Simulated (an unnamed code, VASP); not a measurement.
## C6F in VASP and in the unnamed code

Contents of INCAR:

```
  ALGO = Normal
  DIPOL = 0.5 0.5 0.307
  EDIFF = 1E-6
  ENCUT = 520
  GGA = PE
  IDIPOL = 3
  ISIF = 2
  ISMEAR = 0
  LASPH = True
  LCHARG = False
  LDIPOL = True
  LREAL = False
  LWAVE = False
  NBANDS = 44
  NELM = 100
  PREC = Accurate
  SIGMA = 0.1
```

Contents of KPOINTS:

```
k-points
0
Gamma
  6 3 1
```

File POSCAR:

```
C6F
1.0
    4.9326910638      0.0000000000      0.0000000000
   -1.2331727660      8.7858796651      0.0000000000
    0.0000000000      0.0000000000     22.7907133841
C F
12 2
Direct
    0.0197005045      0.0788020181      0.1755100831
    0.5197005045      0.0788020181      0.1755100831
    0.2746256306      0.0985025226      0.2058124647
    0.7746256306      0.0985025226      0.2058124647
    0.2844758829      0.1379035317      0.2664172279
    0.7844758829      0.1379035317      0.2664172279
    0.0392967069      0.1571967486      0.2959398808
    0.5392967069      0.1571967486      0.2959398808
    0.0496769807      0.1987213712      0.3592739175
    0.5496769807      0.1987213712      0.3592739175
    0.3040736564      0.2163109051      0.3857147091
    0.8040736564      0.2163109051      0.3857147091
    0.3040736564      0.1161080277      0.4629391457
    0.3040736564      0.3165137826      0.4629391457
```

Input for the unnamed code:

```yaml
crystal:
  lattice:
    - [4.9326910638, 0.0, 0.0]
    - [-1.233172766, 8.7858796651, 0.0]
    - [0.0, 0.0, 22.7907133841]
  atoms:
    - { symbol: C, position: [0.0197005045, 0.0788020181, 0.1755100831] }
    - { symbol: C, position: [0.5197005045, 0.0788020181, 0.1755100831] }
    - { symbol: C, position: [0.2746256306, 0.0985025226, 0.2058124647] }
    - { symbol: C, position: [0.7746256306, 0.0985025226, 0.2058124647] }
    - { symbol: C, position: [0.2844758829, 0.1379035317, 0.2664172279] }
    - { symbol: C, position: [0.7844758829, 0.1379035317, 0.2664172279] }
    - { symbol: C, position: [0.0392967069, 0.1571967486, 0.2959398808] }
    - { symbol: C, position: [0.5392967069, 0.1571967486, 0.2959398808] }
    - { symbol: C, position: [0.0496769807, 0.1987213712, 0.3592739175] }
    - { symbol: C, position: [0.5496769807, 0.1987213712, 0.3592739175] }
    - { symbol: C, position: [0.3040736564, 0.2163109051, 0.3857147091] }
    - { symbol: C, position: [0.8040736564, 0.2163109051, 0.3857147091] }
    - { symbol: F, position: [0.3040736564, 0.1161080277, 0.4629391457] }
    - { symbol: F, position: [0.3040736564, 0.3165137826, 0.4629391457] }
basis:
  ecutwfc: 420
kpoints:
  mp_grid: { grid: [6, 3, 1] }
hamiltonian:
  xc: pbe
  pseudopotentials: { kind: paw, paw: { folder: soft_1 } }
scf:
  occupations: { method: gaussian, width: 0.1 }
output:
  forces: true
  eigenvalues: true
efield:
  axis: 3
  dipole_correction: true
  ramp_width: 0.04
```

Alike in both runs: task single point; functional PBE; k mesh 6 × 3 × 1; occupations gaussian, width 0.1 eV; no spin polarisation.

```csv
,VASP,unnamed code
version,VASP 6.6.1,unnamed code
potentials or method,"VASP PAW PBE potentials, release 64 (C, F)","scalar-relativistic, plane waves, PAW"
plane-wave cutoff (eV),520,420
valence electrons in the cell,62,62
```

The unnamed code gave:

```
gap on the k mesh at the Fermi level (eV) : none
rms of the force components (eV/Å)        : 1.375
```

Question: Which values does VASP return?

Answer: gap on the k mesh at the Fermi level (eV): none; rms of the force components (eV/Å): 1.372.

Atom by atom the forces differ by 0.015 eV/Å (rms over components). A gap of «none» marks a metal or a gap that the smearing closes. The functional is the same, so the differences come from potentials, cutoffs and numerics.

How long it took:

|  | VASP | unnamed code |
| --- | --- | --- |
| wall time | not given | 66 s |
| run on | 1 core | 1 thread |
| processor | Intel Xeon 6975P-C (Granite Rapids) | Arm Neoverse V2 |
| launch command | `mpirun -np 1 vasp_std > vasp.out` | `dft run input.yaml --threads 1 --pin off --max-ram 3072MiB --backend cpu --events-out ev --progress --plain --runs-dir out` |

Each time is that of a single run on a host shared with other jobs, which can slow it. A run may also have computed things that aren't shown. The unnamed code was a development build. These times show the scale of the cost.
